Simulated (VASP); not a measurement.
# TiGe4W (P6/mmm) in VASP: further runs

The runs below take TiGe4W through single point, with PBE.

All numbers are computed with VASP 6.6.1; they aren't measurements. Logs are shortened: lines on timing, memory, paths and dates and some standing lists are left out, and cuts for length are marked.

**1. The cell of the first run**

Symmetry: P6/mmm, No. 191, hexagonal system. Conventional cell: a = 4.554 Å, b = 4.554 Å, c = 5.435 Å, α = 90.00°, β = 90.00°, γ = 120.00°. Ti (site symmetry 6/mmm) has 2 W at 2.72 Å and 12 Ge at 2.98 Å within 3.6 Å. Ge (site symmetry 3m) has 5 Ge at 2.63 to 2.81 Å and 3 W at 2.94 Å and 3 Ti at 2.98 Å within 3.5 Å. Within 3.6 Å of W (site symmetry 6/mmm) lie 2 Ti at 2.72 Å and 12 Ge at 2.94 Å.

The cell was generated, and may not be a known phase.

**2. Single point, PBE**

File INCAR:

```
PREC     = Accurate       # precision mode
ENCUT    = 500            # plane-wave cutoff, eV
EDIFF    = 1E-6           # SCF threshold, eV
ISMEAR   = 0              # smearing method
SIGMA    = 0.2            # smearing width, eV
LREAL    = False          # projectors in reciprocal space
LASPH    = True           # aspherical terms in the spheres
NELM     = 120            # most SCF steps
ALGO     = Normal         # electronic algorithm
ISIF     = 2              # what is computed and relaxed
LWAVE    = False          # write WAVECAR
LCHARG   = False          # write CHGCAR
GGA      = PE             # functional
NBANDS   = 50             # bands
GGA_COMPAT= False
```

File KPOINTS:

```
regular mesh
0
Gamma
  5 5 2
```

File POSCAR:

```
TiGe4W
1.0
    4.5541228066      0.0000000000      0.0000000000
   -2.2770614033      3.9439860424      0.0000000000
    0.0000000000      0.0000000000      5.4350162948
Ti Ge W
1 4 1
Direct
    0.0000000000      0.0000000000      0.5000000000
    0.3333333333      0.6666666667      0.7584248885
    0.3333333333      0.6666666667      0.2415751115
    0.6666666667      0.3333333333      0.2415751115
    0.6666666667      0.3333333333      0.7584248885
    0.0000000000      0.0000000000      0.0000000000
```

Potentials or basis: VASP PAW PBE potentials, release 64 (Ti_sv, Ge_d, W_sv).

Started as:

```bash
$ cat potpaw_PBE.64/Ti_sv/POTCAR potpaw_PBE.64/Ge_d/POTCAR potpaw_PBE.64/W_sv/POTCAR > POTCAR
$ mpirun -np 1 vasp_std > vasp.out
```

OUTCAR:

```text
PREC = Accurate
   ENCUT = 500
   EDIFF = 1E-6
   ISMEAR = 0
   LREAL = False
   LASPH = True
   NELM = 120
   ISIF = 2
   GGA = PE

 ion  position               nearest neighbor table
   1  0.000  0.000  0.500-   6 2.72   6 2.72
   2  0.333  0.667  0.758-   3 2.63   5 2.63   5 2.63   5 2.63   3 2.81   6 2.94   6 2.94   6 2.94

   3  0.333  0.667  0.242-   2 2.63   4 2.63   4 2.63   4 2.63   2 2.81   6 2.94   6 2.94   6 2.94

   4  0.667  0.333  0.242-   5 2.63   3 2.63   3 2.63   3 2.63   5 2.81   6 2.94   6 2.94   6 2.94

   5  0.667  0.333  0.758-   4 2.63   2 2.63   2 2.63   2 2.63   4 2.81   6 2.94   6 2.94   6 2.94

   6  0.000  0.000  0.000-   1 2.72   1 2.72   3 2.94   4 2.94   5 2.94   2 2.94   2 2.94   3 2.94
                             4 2.94   5 2.94   4 2.94   5 2.94   2 2.94   3 2.94

  LATTYP: Found a hexagonal cell.
 ALAT       =     4.5541228066
 C/A-ratio  =     1.1934276974

  Lattice vectors:

 A1 = (   4.5541228066,   0.0000000000,   0.0000000000)
 A2 = (  -2.2770614033,   3.9439860424,   0.0000000000)
 A3 = (   0.0000000000,   0.0000000000,   5.4350162948)

Analysis of symmetry for initial positions (statically):
=====================================================================
 Subroutine PRICEL returns:
 Original cell was already a primitive cell.

 Routine SETGRP: Setting up the symmetry group for a
 hexagonal supercell.

 Subroutine GETGRP returns: Found 24 space group operations
 (whereof 24 operations were pure point group operations)
 out of a pool of 24 trial point group operations.

The static configuration has the point symmetry D_6h.

Analysis of symmetry for dynamics (positions and initial velocities):
=====================================================================
 Subroutine PRICEL returns:
 Original cell was already a primitive cell.

 Routine SETGRP: Setting up the symmetry group for a
 hexagonal supercell.

 Subroutine GETGRP returns: Found 24 space group operations
 (whereof 24 operations were pure point group operations)
 out of a pool of 24 trial point group operations.

The dynamic configuration has the point symmetry D_6h.

 Subroutine INISYM returns: Found 24 space group operations
 (whereof 24 operations are pure point group operations),
 and found     1 'primitive' translations

----------------------------------------------------------------------------------------

                                     Primitive cell

  volume of cell :      97.6205

  direct lattice vectors                    reciprocal lattice vectors
     4.554122807  0.000000000  0.000000000     0.219581255  0.126775297  0.000000000
    -2.277061403  3.943986042  0.000000000     0.000000000  0.253550593  0.000000000
     0.000000000  0.000000000  5.435016295     0.000000000  0.000000000  0.183992089

  length of vectors
     4.554122807  4.554122807  5.435016295     0.253550593  0.253550593  0.183992089

  position of ions in fractional coordinates (direct lattice)
     0.000000000  0.000000000  0.500000000
     0.333333333  0.666666667  0.758424889
     0.333333333  0.666666667  0.241575111
     0.666666667  0.333333333  0.241575111
     0.666666667  0.333333333  0.758424889
     0.000000000  0.000000000  0.000000000

  ion indices of the primitive-cell ions
   primitive index   ion index
                 1           1
                 2           2
                 3           3
                 4           4
                 5           5
                 6           6

----------------------------------------------------------------------------------------

 KPOINTS: regular mesh

Automatic generation of k-mesh.
 Grid dimensions read from file:
 generate k-points for:    5    5    2

 Generating k-lattice:

  Cartesian coordinates                     Fractional coordinates (reciprocal lattice)
     0.043916251  0.025355059  0.000000000     0.200000000 -0.000000000  0.000000000
     0.000000000  0.050710119  0.000000000     0.000000000  0.200000000  0.000000000
     0.000000000  0.000000000  0.091996044     0.000000000  0.000000000  0.500000000

  Length of vectors
     0.050710119  0.050710119  0.091996044

  Shift w.r.t. Gamma in fractional coordinates (k-lattice)
     0.000000000  0.000000000  0.000000000

 Subroutine IBZKPT returns following result:
 ===========================================

 Found     10 irreducible k-points:

 Following reciprocal coordinates:
            Coordinates               Weight
  0.000000  0.000000  0.000000      1.000000
  0.200000 -0.000000  0.000000      6.000000
  0.400000 -0.000000  0.000000      6.000000
  0.200000  0.200000  0.000000      6.000000
  0.400000  0.200000  0.000000      6.000000
  0.000000  0.000000  0.500000      1.000000
  0.200000 -0.000000  0.500000      6.000000
  0.400000 -0.000000  0.500000      6.000000
  0.200000  0.200000  0.500000      6.000000
  0.400000  0.200000  0.500000      6.000000
   k-points           NKPTS =     10   k-points in BZ     NKDIM =     10   number of bands    NBANDS=     50
   number of dos      NEDOS =    301   number of ions     NIONS =      6
   total plane-waves  NPLWV =  51840
   dimension x,y,z NGX =    36 NGY =   36 NGZ =   40
   dimension x,y,z NGXF=    72 NGYF=   72 NGZF=   80
   ions per type =               1   4   1
   NGX,Y,Z   is equivalent  to a cutoff of  13.14, 13.14, 12.24 a.u.
   NGXF,Y,Z  is equivalent  to a cutoff of  26.28, 26.28, 24.47 a.u.
 SYSTEM =  unknown system
   PREC   = accura    normal or accurate (medium, high low for compatibility)
   ISTART =      0    job   : 0-new  1-cont  2-samecut
   ICHARG =      2    charge: 1-file 2-atom 10-const
   ISPIN  =      1    spin polarized calculation?
   LNONCOLLINEAR =      F non collinear calculations
   LSORBIT =      F    spin-orbit coupling
   LASPH  =      T    aspherical Exc in radial PAW
   ENCUT  =  500.0 eV  36.75 Ry    6.06 a.u.   8.30  8.30  9.91*2*pi/ulx,y,z
   NELM   =    120;   NELMIN=  2; NELMDL= -5     # of ELM steps
   EDIFF  = 0.1E-05   stopping-criterion for ELM
   LREAL  =      F    real-space projection
   EDIFFG = 0.1E-04   stopping-criterion for IOM
   NSW    =      0    number of steps for IOM
   IBRION =     -1    ionic relax: 0-MD 1-quasi-New 2-CG
   NFREE  =      0    steps in history (QN), initial steepest desc. (CG)
   ISIF   =      2    stress and relaxation
   ISYM   =      2    0-nonsym 1-usesym 2-fastsym
   POTIM  = 0.5000    time-step for ionic-motion
   TEBEG  =    0.0;   TEEND  =   0.0 temperature during run
   PSTRESS=    0.0 pullay stress
   NELECT =      82.0000    total number of electrons
   NUPDOWN=      -1.0000    fix difference up-down
   EMIN   =  10.00;   EMAX   =-10.00  energy-range for DOS
   EFERMI =   0.00;   METHOD = LEGACY
   ISMEAR =     0;   SIGMA  =   0.20  broadening in eV -4-tet -1-fermi 0-gaus
   EFERMI_NEDOS =   21; number of points for ismear=-14 and -15
   IALGO  =     38    algorithm
   IMIX   =      4    mixing-type and parameters
     AMIX     =   0.40;   BMIX     =  1.00
     AMIX_MAG =   1.60;   BMIX_MAG =  1.00
  volume/ion in A,a.u.               =      16.27       109.80
  Fermi-wavevector in a.u.,A,eV,Ry     =   1.544658  2.918981 32.463089  2.385970
  Thomas-Fermi vector in A             =   2.650148
   LORBIT       =      0    0 simple, 1 ext, 2 COOP (PROOUT), +10 PAW based schemes
   GGA     = PE    functional components
   LHFCALC =     F    Hartree Fock is set to
   AEXX    =    0.0000 exact exchange contribution
   IVDW    =     0    specifies the selected vdW correction
   LEPSILON=     F    determine dielectric tensor
   LRPA    =     F    only Hartree local field effects (RPA)
 non-spin polarized calculation
 Gauss-broadening in eV      SIGMA  =   0.20
  energy-cutoff  :      500.00
  volume of cell :       97.62
 maximum number of plane-waves:      2492
 NGX is ok and might be reduce to    36

 number of electron      82.0000029 magnetization

 Free energy of the ion-electron system (eV)
  ---------------------------------------------------
  ext. energy  EPLUGINS =         0.00000000
  ---------------------------------------------------
  free energy    TOTEN  =       -37.23314833 eV

  energy without entropy =      -37.15506863  energy(sigma->0) =      -37.19410848

 E-fermi :   9.2786     XC(G=0): -12.2551

 val. band max:        9.2750570045   @ k =   0.2000   0.2000   0.5000
 cond. band min:       9.3392327996   @ k =   0.2000   0.2000   0.0000
 fundamental gap:      0.0641757951
 Fermi energy:         9.2785760828

 k-point     1 :       0.0000    0.0000    0.0000
  band No.  band energies     occupation
      1     -64.9348      2.00000
      2     -48.0257      2.00000
      3     -29.1921      2.00000
      4     -29.1921      2.00000
      5     -29.0915      2.00000
      6     -24.3280      2.00000
[... 42 lines left out ...]
     49      12.2603      0.00000
     50      12.9884      0.00000

 k-point     2 :       0.2000   -0.0000    0.0000
  band No.  band energies     occupation
      1     -64.9348      2.00000
      2     -48.0256      2.00000
      3     -29.1939      2.00000
      4     -29.1925      2.00000
      5     -29.0912      2.00000
      6     -24.3298      2.00000
[... 42 lines left out ...]
     49      12.5323      0.00000
     50      12.9818      0.00000

 k-point     3 :       0.4000   -0.0000    0.0000
  band No.  band energies     occupation
      1     -64.9348      2.00000
      2     -48.0255      2.00000
      3     -29.1969      2.00000
      4     -29.1933      2.00000
      5     -29.0908      2.00000
      6     -24.3326      2.00000
[... 42 lines left out ...]
     49      12.6843      0.00000
     50      12.8075      0.00000

 k-point     4 :       0.2000    0.2000    0.0000
  band No.  band energies     occupation
      1     -64.9348      2.00000
      2     -48.0255      2.00000
      3     -29.1959      2.00000
      4     -29.1936      2.00000
      5     -29.0909      2.00000
      6     -24.3316      2.00000
[... 257 lines left out ...]
 k-point     9 :       0.2000    0.2000    0.5000
  band No.  band energies     occupation
      1     -64.9348      2.00000
      2     -48.0260      2.00000
      3     -29.1956      2.00000
      4     -29.1933      2.00000
      5     -29.0659      2.00000
      6     -24.3324      2.00000
[... 42 lines left out ...]
     49      11.6224      0.00000
     50      12.1139      0.00000

 k-point    10 :       0.4000    0.2000    0.5000
  band No.  band energies     occupation
      1     -64.9347      2.00000
      2     -48.0259      2.00000
      3     -29.1965      2.00000
      4     -29.1942      2.00000
      5     -29.0657      2.00000
      6     -24.3333      2.00000
[... 42 lines left out ...]
     49      12.3602      0.00000
     50      12.7086      0.00000

------------------------ aborting loop because EDIFF is reached ----------------------------------------

  FORCE on cell =-STRESS in cart. coord.  units (eV):
  Direction    XX          YY          ZZ          XY          YZ          ZX
  --------------------------------------------------------------------------------------
  -------------------------------------------------------------------------------------
  Total        0.4204216      0.4204216      0.3706305      0.0000000      0.0000000      0.0000000
  in kB        6.9000888      6.9000888      6.0829019      0.0000000      0.0000000      0.0000000
  external PRESSURE =       6.6276932 kB  Pullay stress =       0.0000000 kB

 VOLUME and BASIS-vectors are now :
 -----------------------------------------------------------------------------
  energy-cutoff  :      500.00
  volume of cell :       97.62
      direct lattice vectors                 reciprocal lattice vectors
     4.554122807  0.000000000  0.000000000     0.219581255  0.126775297  0.000000000
    -2.277061403  3.943986042  0.000000000     0.000000000  0.253550593  0.000000000
     0.000000000  0.000000000  5.435016295     0.000000000  0.000000000  0.183992089

 POSITION                                       TOTAL-FORCE (eV/Angst)
 -----------------------------------------------------------------------------------
      0.00000      0.00000      2.71751         0.000000     -0.000000     -0.000000
     -0.00000      2.62932      4.12205        -0.000000      0.000000     -0.044225
     -0.00000      2.62932      1.31296         0.000000      0.000000      0.044225
      2.27706      1.31466      1.31296         0.000000     -0.000000      0.044225
      2.27706      1.31466      4.12205         0.000000     -0.000000     -0.044225
      0.00000      0.00000      0.00000         0.000000     -0.000000     -0.000000
 -----------------------------------------------------------------------------------
    total drift:                               -0.000000      0.000000     -0.000000

  FREE ENERGIE OF THE ION-ELECTRON SYSTEM (eV)
  ---------------------------------------------------
  free  energy   TOTEN  =       -37.2331483266 eV

  energy  without entropy=      -37.1550686295  energy(sigma->0) =      -37.19410848
```

Run time: 74 s. Hardware: 1 thread of Intel Xeon 8481C, shared host; peak memory 0.23 GiB.

What came out:

```
Free energy            : -37.2331 eV
Pressure               : 0.7 GPa
Largest force          : 0.044 eV/Å
Band gap on the k mesh : zero (bands 41 and 42 overlap by 1.94 eV)
```

Forces on the atoms (eV/Å):
```
Ti   0.000  0.000  0.000
Ge   0.000  0.000 -0.044
Ge   0.000  0.000  0.044
Ge   0.000  0.000  0.044
Ge   0.000  0.000 -0.044
W    0.000  0.000  0.000
```

Caveat: the k points lie up to 0.58 Å⁻¹ apart, too coarse for converged energies and pressures of a metal; spin-orbit coupling is left out, which moves the levels of the heavy elements.

**3. Single point, PBE**

This run uses another cell than the first one, of 17.37 Å³/atom.

File INCAR:

```
SYSTEM = TiGe4W
ALGO = Normal
EDIFF = 1E-6
ENCUT = 500
GGA = PE
GGA_COMPAT = .FALSE.
ISIF = 2
ISMEAR = 0
LASPH = .TRUE.
LCHARG = .FALSE.
LREAL = .FALSE.
LWAVE = .FALSE.
NBANDS = 50
NELM = 120
PREC = Accurate
SIGMA = 0.2
```

File KPOINTS:

```
k-points
0
G
  4 4 3
  0 0 0
```

File POSCAR:

```
TiGe4W
1.0
    4.7945524969      0.0000000000      0.0000000000
   -2.3972762484      4.1522042621      0.0000000000
    0.0000000000      0.0000000000      5.2360414294
Ti Ge W
1 4 1
Direct
    0.0000000000      0.0000000000      0.0000000000
    0.3333333333      0.6666666667      0.0000000000
    0.6666666667      0.3333333333      0.0000000000
    0.3333333333      0.6666666667      0.5000000000
    0.6666666667      0.3333333333      0.5000000000
    0.0000000000      0.0000000000      0.5000000000
```

Potentials or basis: VASP PAW PBE potentials, release 64 (Ti_sv, Ge_d, W_sv).

Started as:

```bash
$ cat potpaw_PBE.64/Ti_sv/POTCAR potpaw_PBE.64/Ge_d/POTCAR potpaw_PBE.64/W_sv/POTCAR > POTCAR
$ mpirun -np 1 vasp_std > vasp.out
```

It took 43 s on 1 thread of Intel Xeon (Emerald Rapids), shared host; peak memory 0.24 GiB.

The run converged. Its results:

- Free energy: -36.8327 eV
- Pressure: 0.2 GPa
- Band gap on the k mesh: zero (bands 41 and 42 overlap by 0.70 eV)

Stress tensor (GPa, compression positive):
```
0.20 0.00 0.00
0.00 0.20 0.00
0.00 0.00 0.28
```

Levels at points of the mesh, in eV from the Fermi level:
| k point | band 37 | band 38 | band 39 | band 40 | band 41 | band 42 | band 43 | band 44 | band 45 | band 46 |
| --- | --- | --- | --- | --- | --- | --- | --- | --- | --- | --- |
| (0.00, 0.00, 0.00) | -1.92 | -1.69 | -1.28 | -1.28 | -0.72 | -0.35 | -0.35 | 3.22 | 3.22 | 3.33 |
| (0.50, 0.00, 0.00) | -1.84 | -1.52 | -1.23 | -0.80 | -0.63 | 0.57 | 0.74 | 1.63 | 2.76 | 3.06 |

Caveat: the k points lie up to 0.40 Å⁻¹ apart, too coarse for converged energies and pressures of a metal; spin-orbit coupling is left out, which moves the levels of the heavy elements.

The gap in the log of VASP goes by the Fermi energy; the results here count the filled bands.